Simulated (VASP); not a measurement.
# CuO (Cccm) in VASP: relaxation of cell and atoms with PBE+U

Aim: the relaxation of cell and atoms of CuO with PBE+U.

Program: VASP 6.6.1. These are calculated values, not measurements. Logs are shortened: lines on timing, memory, paths and dates and some standing lists are left out, and cuts for length are marked.

**1. The cell of the first run**

It takes space group Cccm (No. 66, orthorhombic). Conventional cell: a = 3.982 Å, b = 4.307 Å, c = 5.156 Å, α = 90.00°, β = 90.00°, γ = 90.00°. Within 2.6 Å of Cu (site symmetry 2/m) lie 4 O at 1.95 Å. Within 2.6 Å of O (site symmetry 222) lie 4 Cu at 1.95 Å and 2 O at 2.58 Å.

**2. Relaxation of cell and atoms, PBE+U**

Contents of INCAR:

```
ALGO = Fast ; EDIFF = 1E-6
EDIFFG = -0.01 ; ENCUT = 600
GGA = PE ; IBRION = 2
ISIF = 3 ; ISMEAR = 0
KPAR = 4 ; LASPH = T
LCHARG = F ; LDAU = T
LDAUJ = 0 0 ; LDAUL = 2 -1
LDAUPRINT = 1 ; LDAUTYPE = 2
LDAUU = 4 0 ; LMAXMIX = 4
LREAL = F ; LWAVE = F
NELM = 150 ; NSW = 80
PREC = Accurate ; SIGMA = 0.1
```

Contents of KPOINTS:

```
k-points
0
Gamma
  14 14 8
```

Contents of POSCAR:

```
CuO
1.0
    1.9909680000     -2.1535500000      0.0000000000
    1.9909680000      2.1535500000      0.0000000000
    0.0000000000      0.0000000000      5.1559280000
Cu O
2 2
Direct
    0.0000000000      0.5000000000      0.0000000000
    0.5000000000      0.0000000000      0.5000000000
    0.5000000000      0.5000000000      0.2500000000
    0.5000000000      0.5000000000      0.7500000000
```

Potentials or basis: VASP PAW PBE potentials, release 64 (Cu, O).

Launch:

```bash
$ cat potpaw_PBE.64/Cu/POTCAR potpaw_PBE.64/O/POTCAR > POTCAR
$ mpirun -np 4 vasp_std > vasp.out
```

OUTCAR:

```text
EDIFF = 1E-6
   EDIFFG = -0.01
   ENCUT = 600
   GGA = PE
   IBRION = 2
   ISIF = 3
   ISMEAR = 0
   LASPH = T
   LREAL = F
   NELM = 150
   NSW = 80
   PREC = Accurate

 ion  position               nearest neighbor table
   1  0.000  0.500  0.000-   3 1.95   4 1.95   3 1.95   4 1.95
   2  0.500  0.000  0.500-   3 1.95   4 1.95   3 1.95   4 1.95
   3  0.500  0.500  0.250-   1 1.95   2 1.95   2 1.95   1 1.95
   4  0.500  0.500  0.750-   1 1.95   2 1.95   2 1.95   1 1.95

  LATTYP: Found a base centered orthorhombic cell.
 ALAT       =     3.9819360000
 B/A-ratio  =     1.0816597755
 C/A-ratio  =     1.2948294498

  Lattice vectors:

 A1 = (   1.9909680000,  -2.1535500000,   0.0000000000)
 A2 = (   1.9909680000,   2.1535500000,   0.0000000000)
 A3 = (   0.0000000000,   0.0000000000,   5.1559280000)

Analysis of symmetry for initial positions (statically):
=====================================================================
 Subroutine PRICEL returns:
 Original cell was already a primitive cell.

 Routine SETGRP: Setting up the symmetry group for a
 base centered orthorhombic supercell.

 Subroutine GETGRP returns: Found  8 space group operations
 (whereof  4 operations were pure point group operations)
 out of a pool of  8 trial point group operations.

The static configuration has the point symmetry C_2h.
 The point group associated with its full space group is D_2h.

Analysis of symmetry for dynamics (positions and initial velocities):
=====================================================================
 Subroutine PRICEL returns:
 Original cell was already a primitive cell.

 Routine SETGRP: Setting up the symmetry group for a
 base centered orthorhombic supercell.

 Subroutine GETGRP returns: Found  8 space group operations
 (whereof  4 operations were pure point group operations)
 out of a pool of  8 trial point group operations.

The dynamic configuration has the point symmetry C_2h.
 The point group associated with its full space group is D_2h.

 Subroutine INISYM returns: Found  8 space group operations
 (whereof  4 operations are pure point group operations),
 and found     1 'primitive' translations

----------------------------------------------------------------------------------------

                                     Primitive cell

  volume of cell :      44.2136

  direct lattice vectors                    reciprocal lattice vectors
     1.990968000 -2.153550000  0.000000000     0.251134122 -0.232174781  0.000000000
     1.990968000  2.153550000  0.000000000     0.251134122  0.232174781  0.000000000
     0.000000000  0.000000000  5.155928000     0.000000000  0.000000000  0.193951506

  length of vectors
     2.932870809  2.932870809  5.155928000     0.342013854  0.342013854  0.193951506

  position of ions in fractional coordinates (direct lattice)
     0.000000000  0.500000000  0.000000000
     0.500000000  0.000000000  0.500000000
     0.500000000  0.500000000  0.250000000
     0.500000000  0.500000000  0.750000000

  ion indices of the primitive-cell ions
   primitive index   ion index
                 1           1
                 2           2
                 3           3
                 4           4

----------------------------------------------------------------------------------------

 KPOINTS: k-points

Automatic generation of k-mesh.
 Grid dimensions read from file:
 generate k-points for:   14   14    8

 Generating k-lattice:

  Cartesian coordinates                     Fractional coordinates (reciprocal lattice)
     0.017938152 -0.016583913  0.000000000     0.071428571  0.000000000  0.000000000
     0.017938152  0.016583913  0.000000000     0.000000000  0.071428571  0.000000000
     0.000000000  0.000000000  0.024243938     0.000000000  0.000000000  0.125000000

  Length of vectors
     0.024429561  0.024429561  0.024243938

  Shift w.r.t. Gamma in fractional coordinates (k-lattice)
     0.000000000  0.000000000  0.000000000

 Subroutine IBZKPT returns following result:
 ===========================================

 Found    285 irreducible k-points:

 Following reciprocal coordinates:
            Coordinates               Weight
  0.000000  0.000000  0.000000      1.000000
  0.071429  0.000000  0.000000      4.000000
  0.142857  0.000000  0.000000      4.000000
[... 75 lines left out ...]
 conjugate gradient relaxation of ions
 non-spin polarized calculation
 RMM-DIIS sequential band-by-band and
 Gauss-broadening in eV      SIGMA  =   0.10
  energy-cutoff  :      600.00
  volume of cell :       44.21
 maximum number of plane-waves:      1498
   NGX = 11   NGY = 11   NGZ = 21

--------------------------------------- Ionic step        1  -------------------------------------------

 number of electron      33.9999991 magnetization

 Free energy of the ion-electron system (eV)
  ---------------------------------------------------
  ext. energy  EPLUGINS =         0.00000000
  ---------------------------------------------------
  free energy    TOTEN  =       -16.98125988 eV

  energy without entropy =      -16.96933785  energy(sigma->0) =      -16.97529886

------------------------ aborting loop because EDIFF is reached ----------------------------------------

  FORCE on cell =-STRESS in cart. coord.  units (eV):
  Direction    XX          YY          ZZ          XY          YZ          ZX
  --------------------------------------------------------------------------------------
  -------------------------------------------------------------------------------------
  Total        0.0851239     -0.1069806     -0.0794291     -0.0000000      0.0000000      0.0000000
  in kB        3.0846524     -3.8766761     -2.8782879     -0.0000000      0.0000000      0.0000000
  external PRESSURE =      -1.2234372 kB  Pullay stress =       0.0000000 kB
[... 95 lines left out ...]
  FREE ENERGIE OF THE ION-ELECTRON SYSTEM (eV)
  ---------------------------------------------------
  free  energy   TOTEN  =       -16.9816002081 eV

  energy  without entropy=      -16.9696980055  energy(sigma->0) =      -16.97564911

[... ionic steps 4 to 14 ...]

--------------------------------------- Ionic step       15  -------------------------------------------

 number of electron      33.9999990 magnetization

------------------------ aborting loop because EDIFF is reached ----------------------------------------
[... 65 lines left out ...]
  FREE ENERGIE OF THE ION-ELECTRON SYSTEM (eV)
  ---------------------------------------------------
  free  energy   TOTEN  =       -16.9852497960 eV

  energy  without entropy=      -16.9734539380  energy(sigma->0) =      -16.97935187

atom =   1  type =  1  l = 2

 onsite density matrix

spin component  1

  0.9440  0.0000  0.0149  0.0000  0.0000
  0.0000  0.8782  0.0000  0.0852  0.0000
  0.0149  0.0000  0.9678  0.0000 -0.0000
  0.0000  0.0852  0.0000  0.8768  0.0000
  0.0000  0.0000 -0.0000  0.0000  0.9629

spin component  2

  0.9440  0.0000  0.0149  0.0000  0.0000
  0.0000  0.8782  0.0000  0.0852  0.0000
  0.0149  0.0000  0.9678  0.0000 -0.0000
  0.0000  0.0852  0.0000  0.8768  0.0000
  0.0000  0.0000 -0.0000  0.0000  0.9629

 occupancies and eigenvectors

  o =  0.7922  v = -0.0000  0.7043  0.0000 -0.7099 -0.0000  0.0000  0.0000  0.0000  0.0000  0.0000      0.0000  0.0000  0.0000  0.0000  0.0000  0.0000  0.0000  0.0000  0.0000  0.0000
  o =  0.7922  v =  0.0000  0.0000  0.0000  0.0000  0.0000 -0.0000  0.7043  0.0000 -0.7099 -0.0000      0.0000  0.0000  0.0000  0.0000  0.0000  0.0000  0.0000  0.0000  0.0000  0.0000
  o =  0.9369  v =  0.9010 -0.0000 -0.4338 -0.0000 -0.0017  0.0000  0.0000  0.0000  0.0000  0.0000      0.0000  0.0000  0.0000  0.0000  0.0000  0.0000  0.0000  0.0000  0.0000  0.0000
  o =  0.9369  v =  0.0000  0.0000  0.0000  0.0000  0.0000  0.9010 -0.0000 -0.4338 -0.0000 -0.0017      0.0000  0.0000  0.0000  0.0000  0.0000  0.0000  0.0000  0.0000  0.0000  0.0000
  o =  0.9627  v =  0.0000  0.7099  0.0000  0.7043 -0.0000  0.0000  0.0000  0.0000  0.0000  0.0000      0.0000  0.0000  0.0000  0.0000  0.0000  0.0000  0.0000  0.0000  0.0000  0.0000
  o =  0.9627  v =  0.0000  0.0000  0.0000  0.0000  0.0000  0.0000  0.7099  0.0000  0.7043 -0.0000      0.0000  0.0000  0.0000  0.0000  0.0000  0.0000  0.0000  0.0000  0.0000  0.0000
  o =  0.9629  v =  0.0000  0.0000  0.0000  0.0000  0.0000  0.0018  0.0000 -0.0002  0.0000  1.0000      0.0000  0.0000  0.0000  0.0000  0.0000  0.0000  0.0000  0.0000  0.0000  0.0000
  o =  0.9629  v =  0.0018  0.0000 -0.0002  0.0000  1.0000  0.0000  0.0000  0.0000  0.0000  0.0000      0.0000  0.0000  0.0000  0.0000  0.0000  0.0000  0.0000  0.0000  0.0000  0.0000
  o =  0.9750  v =  0.0000  0.0000  0.0000  0.0000  0.0000 -0.4338  0.0000 -0.9010  0.0000  0.0006      0.0000  0.0000  0.0000  0.0000  0.0000  0.0000  0.0000  0.0000  0.0000  0.0000
  o =  0.9750  v = -0.4338  0.0000 -0.9010  0.0000  0.0006  0.0000  0.0000  0.0000  0.0000  0.0000      0.0000  0.0000  0.0000  0.0000  0.0000  0.0000  0.0000  0.0000  0.0000  0.0000

atom =   2  type =  1  l = 2

 onsite density matrix

spin component  1

  0.9440  0.0000 -0.0149  0.0000 -0.0000
  0.0000  0.8782  0.0000 -0.0852  0.0000
 -0.0149  0.0000  0.9678  0.0000 -0.0000
  0.0000 -0.0852  0.0000  0.8768  0.0000
 -0.0000  0.0000 -0.0000  0.0000  0.9629

spin component  2

  0.9440  0.0000 -0.0149  0.0000 -0.0000
  0.0000  0.8782  0.0000 -0.0852  0.0000
 -0.0149  0.0000  0.9678  0.0000 -0.0000
  0.0000 -0.0852  0.0000  0.8768  0.0000
 -0.0000  0.0000 -0.0000  0.0000  0.9629

 occupancies and eigenvectors

  o =  0.7922  v =  0.0000 -0.7043  0.0000 -0.7099  0.0000  0.0000  0.0000  0.0000  0.0000  0.0000      0.0000  0.0000  0.0000  0.0000  0.0000  0.0000  0.0000  0.0000  0.0000  0.0000
  o =  0.7922  v =  0.0000  0.0000  0.0000  0.0000  0.0000  0.0000 -0.7043  0.0000 -0.7099  0.0000      0.0000  0.0000  0.0000  0.0000  0.0000  0.0000  0.0000  0.0000  0.0000  0.0000
  o =  0.9369  v =  0.9010 -0.0000  0.4338  0.0000  0.0017  0.0000  0.0000  0.0000  0.0000  0.0000      0.0000  0.0000  0.0000  0.0000  0.0000  0.0000  0.0000  0.0000  0.0000  0.0000
  o =  0.9369  v =  0.0000  0.0000  0.0000  0.0000  0.0000  0.9010 -0.0000  0.4338  0.0000  0.0017      0.0000  0.0000  0.0000  0.0000  0.0000  0.0000  0.0000  0.0000  0.0000  0.0000
  o =  0.9627  v = -0.0000 -0.7099  0.0000  0.7043  0.0000  0.0000  0.0000  0.0000  0.0000  0.0000      0.0000  0.0000  0.0000  0.0000  0.0000  0.0000  0.0000  0.0000  0.0000  0.0000
  o =  0.9627  v =  0.0000  0.0000  0.0000  0.0000  0.0000 -0.0000 -0.7099  0.0000  0.7043  0.0000      0.0000  0.0000  0.0000  0.0000  0.0000  0.0000  0.0000  0.0000  0.0000  0.0000
  o =  0.9629  v =  0.0000  0.0000  0.0000  0.0000  0.0000 -0.0018  0.0000 -0.0002 -0.0000  1.0000      0.0000  0.0000  0.0000  0.0000  0.0000  0.0000  0.0000  0.0000  0.0000  0.0000
  o =  0.9629  v = -0.0018  0.0000 -0.0002 -0.0000  1.0000  0.0000  0.0000  0.0000  0.0000  0.0000      0.0000  0.0000  0.0000  0.0000  0.0000  0.0000  0.0000  0.0000  0.0000  0.0000
  o =  0.9750  v =  0.0000  0.0000  0.0000  0.0000  0.0000 -0.4338  0.0000  0.9010 -0.0000 -0.0006      0.0000  0.0000  0.0000  0.0000  0.0000  0.0000  0.0000  0.0000  0.0000  0.0000
  o =  0.9750  v = -0.4338  0.0000  0.9010 -0.0000 -0.0006  0.0000  0.0000  0.0000  0.0000  0.0000      0.0000  0.0000  0.0000  0.0000  0.0000  0.0000  0.0000  0.0000  0.0000  0.0000

--------------------------------------- Ionic step       17  -------------------------------------------

 number of electron      33.9999991 magnetization

 Free energy of the ion-electron system (eV)
  ---------------------------------------------------
  ext. energy  EPLUGINS =         0.00000000
  ---------------------------------------------------
  free energy    TOTEN  =       -16.98529546 eV

  energy without entropy =      -16.97351317  energy(sigma->0) =      -16.97940432

 E-fermi :   4.5345     XC(G=0): -11.2460

 val. band max:        4.5322433492   @ k =  -0.2143   0.0714   0.1250
 cond. band min:       4.5402106800   @ k =   0.2143   0.0714   0.1250
 fundamental gap:      0.0079673308
 Fermi energy:         4.5345206111

 k-point     1 :       0.0000    0.0000    0.0000
  band No.  band energies     occupation
      1     -15.0216      2.00000
      2     -13.7053      2.00000
      3      -3.5036      2.00000
      4      -0.9902      2.00000
      5      -0.9738      2.00000
      6       0.2276      2.00000
[... 565 lines left out ...]
     20      10.3667      0.00000
     21      13.7104      0.00000

 [... further k-points ...]

------------------------ aborting loop because EDIFF is reached ----------------------------------------

  FORCE on cell =-STRESS in cart. coord.  units (eV):
  Direction    XX          YY          ZZ          XY          YZ          ZX
  --------------------------------------------------------------------------------------
  -------------------------------------------------------------------------------------
  Total       -0.0280031     -0.0253707     -0.0104803      0.0000000      0.0000000      0.0000000
  in kB       -1.0111158     -0.9160669     -0.3784160      0.0000000      0.0000000      0.0000000
  external PRESSURE =      -0.7685329 kB  Pullay stress =       0.0000000 kB
[... 19 lines left out ...]
  FREE ENERGIE OF THE ION-ELECTRON SYSTEM (eV)
  ---------------------------------------------------
  free  energy   TOTEN  =       -16.9852954650 eV

  energy  without entropy=      -16.9735131668  energy(sigma->0) =      -16.97940432

 reached required accuracy - stopping structural energy minimisation
```

Run time: 24 min. Hardware: 4 MPI ranks of Oxide Virtual Turin-like, shared host; peak memory 0.38 GiB.

What came out:

- Free energy: -16.9853 eV
- Relaxed volume: 11.09 Å³/atom
- Relaxed cell: a = 2.936 Å, b = 2.936 Å, c = 5.147 Å, α = 90.00°, β = 90.00°, γ = 89.52°
- Space group after relaxing (to 0.1 Å): P4_2/mmc (No. 131)
- Energy gained by relaxing: 1.0 meV/atom
- Ionic steps: 17
- Pressure after relaxing: -0.1 GPa
- Band gap on the k mesh: zero (bands 17 and 18 overlap by 1.21 eV)

Step by step:
```
step  energy change (eV)  largest force (eV/Å)  pressure (GPa)  volume (Å³)
   1              0.0000                0.0000           -0.12        44.21
   2             -0.0003                0.0000            0.16        44.16
   3             -0.0003                0.0000            0.38        44.14
   4             -0.0004                0.0000            0.38        44.10
   5             -0.0006                0.0000            0.05        44.12
   6             -0.0009                0.0000            0.03        44.16
   7             -0.0015                0.0000           -0.23        44.24
   8             -0.0022                0.0000           -0.79        44.41
   9             -0.0023                0.0000           -0.43        44.41
  10             -0.0024                0.0000           -0.42        44.40
  11             -0.0027                0.0000           -0.17        44.40
  12             -0.0030                0.0000           -0.20        44.38
  13             -0.0033                0.0000            0.07        44.34
  14             -0.0035                0.0000            0.15        44.34
  15             -0.0039                0.0000           -0.35        44.36
  16             -0.0040                0.0000           -0.59        44.38
  17             -0.0040                0.0000           -0.08        44.37
```

Final structure:
```
CELL_PARAMETERS angstrom
2.08484 -2.06756 0.00000
2.08484 2.06756 0.00000
0.00000 0.00000 5.14701
ATOMIC_POSITIONS crystal
Cu 0.00000 0.50000 0.00000
Cu 0.50000 0.00000 0.50000
O 0.50000 0.50000 0.25000
O 0.50000 0.50000 0.75000
```

Levels at points of the mesh, in eV from the Fermi level:
```tsv
k point	band 14	band 15	band 16	band 17	band 18	band 19	band 20	band 21
(0.00, 0.00, 0.00)	-3.15	-2.54	-2.21	0.65	0.67	1.55	6.48	7.48
(0.50, 0.00, 0.00)	-2.45	-2.17	-1.79	0.26	0.51	4.14	6.08	6.85
(0.50, 0.50, 0.00)	-3.21	-1.77	-1.73	-1.72	1.18	2.57	7.67	10.24
(0.00, 0.00, 0.50)	-2.83	-1.90	-1.90	0.14	0.14	3.64	3.64	12.00
(0.50, 0.00, 0.50)	-2.64	-2.63	-2.44	-0.26	0.65	4.71	6.10	8.63
(0.50, 0.50, 0.50)	-2.40	-1.98	-1.98	-0.53	-0.53	4.37	4.37	10.90
```

Eigenvalues of the final occupation matrices:
```tsv
site	spin	trace	eigenvalues
site 1 d	1	4.63	0.79 0.94 0.96 0.96 0.97
site 1 d	2	4.63	0.79 0.94 0.96 0.96 0.97
site 2 d	1	4.63	0.79 0.94 0.96 0.96 0.97
site 2 d	2	4.63	0.79 0.94 0.96 0.96 0.97
```

Caveat: U without spin polarisation on a metal has little footing.
